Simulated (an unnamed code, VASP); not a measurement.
## Hf: VASP beside the unnamed code

```
Hf
1.0
    -3.88392    3.88392    1.58748
     3.88392   -3.88392    1.58748
     3.88392    3.88392   -1.58748
Hf
4
Direct
  0.50000 0.22863 0.72863
  0.50000 0.77137 0.27137
  0.77137 0.50000 0.27137
  0.22863 0.50000 0.72863
```

Alike in both runs: functional PBE; k mesh 6 × 6 × 6; occupations gaussian, width 0.1 eV; no spin polarisation.

The unnamed code relaxed the structure, and its values are those at the end. VASP's run is a single point on that final structure, the one shown.

|  | VASP | unnamed code |
| --- | --- | --- |
| version | VASP 6.6.1 | unnamed code |
| potentials or method | VASP PAW PBE potentials, release 64 (Hf_pv) | scalar-relativistic, plane waves, PAW |
| plane-wave cutoff (eV) | 520 | 420 |
| valence electrons in the cell | 40 | 104 |

VASP gave:

- gap on the k mesh at the Fermi level (eV): none
- pressure (GPa): -0.5
- rms of the force components (eV/Å): 0.012

Problem. Estimate the unnamed code's values.

Solution. gap on the k mesh at the Fermi level (eV): none; pressure (GPa): -0.1; rms of the force components (eV/Å): 0.006.

A gap of «none» marks a metal or a gap that the smearing closes. VASP's potentials hold 40 valence electrons a cell and the unnamed code's 104, so a difference there can come from the potentials and not from the codes.

Neither program's run includes spin-orbit coupling.

How long it took:

|  | VASP | unnamed code |
| --- | --- | --- |
| wall time | not given | 166 s |
| run on | 1 core | 1 thread |
| processor | Intel Xeon Platinum 8259CL (Skylake/Cascade Lake) | Intel Xeon 6975P-C (Granite Rapids) |
| launch command | `mpirun -np 1 vasp_std > vasp.out` | `dft run input.yaml --threads 1 --pin off --max-ram 2560MiB --backend cpu --events-out ev --progress --plain --runs-dir out` |

Each time is that of a single run on a shared host, so it is rough. The unnamed code's time covers its whole relaxation, of 26 steps. The unnamed code was a development build.
